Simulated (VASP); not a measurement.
Wanted: the native input for a VASP 6.6.1 run.

```yaml
Task: single point
Functional: PBE
Potentials_or_basis: VASP PAW PBE potentials, release 64 (Li_sv)
Cutoff: 520 eV
k_mesh: 3 × 3 × 3
Occupations: fermi-dirac, width 0.05 eV
Spin: no spin polarisation
Dipole_correction: no
Further_INCAR_settings: LREAL = Auto; ALGO = Normal; EDIFF = 1e-07; NBANDS = 40
```

The structure of Li (a cell with a defect) lies in POSCAR:

```
Li
1.0
    6.9800000000      0.0000000000      0.0000000000
    0.0000000000      6.9800000000      0.0000000000
    0.0000000000      0.0000000000      6.9800000000
Li
17
Direct
    0.0401418338      0.0055941261      0.0067919771
    0.4583214900     -0.0830421203     -0.0785606017
    0.0004891117      0.4556412607      0.0229160458
    0.0029767908      0.0108561605      0.4726285100
    0.2991273639      0.2386836676      0.2481766476
    0.5099255014      0.4942157593     -0.0098505731
    0.5091348138     -0.0214633238      0.5014611748
    0.7142325215      0.3513042980      0.3618203438
    0.0442613181      0.4777267908      0.4861594556
    0.2686954155      0.7383608883      0.2418802292
    0.2743757880      0.2391959885      0.7438987106
    0.4718770774      0.5519942693      0.5537365330
    0.7701295129      0.7350224928      0.2453011461
    0.7631567335      0.2381189112      0.7462691977
    0.1834239255      0.7285790831      0.7489310888
    0.7816935530      0.7380372493      0.7494379656
    0.6877878223      0.1045186246      0.1195614613
```

One way to write it, as run:

INCAR

```
PREC = Accurate ; ENCUT = 520
EDIFF = 1E-7 ; ISMEAR = -1
SIGMA = 0.05 ; LREAL = Auto
LASPH = True ; NELM = 80
ALGO = Normal ; ISIF = 2
LWAVE = False ; LCHARG = False
GGA = PE ; NBANDS = 40
```

KPOINTS

```
Automatic mesh
0
Gamma
  3 3 3
```

Potentials or basis: VASP PAW PBE potentials, release 64 (Li_sv).

Command:

```sh
$ cat potpaw_PBE.64/Li_sv/POTCAR > POTCAR
$ mpirun -np 1 vasp_std > vasp.out
```

Results of the run:

```yaml
Largest_force: 0.015 eV/Å
Band_gap_on_the_k_mesh: zero (an odd number of electrons rules out a gap without spin polarisation)
```

Wall time 3.1 min on 1 thread of Intel(R) Xeon(R) 6975P-C (Granite Rapids) (shared host), peak memory 0.4 GiB.
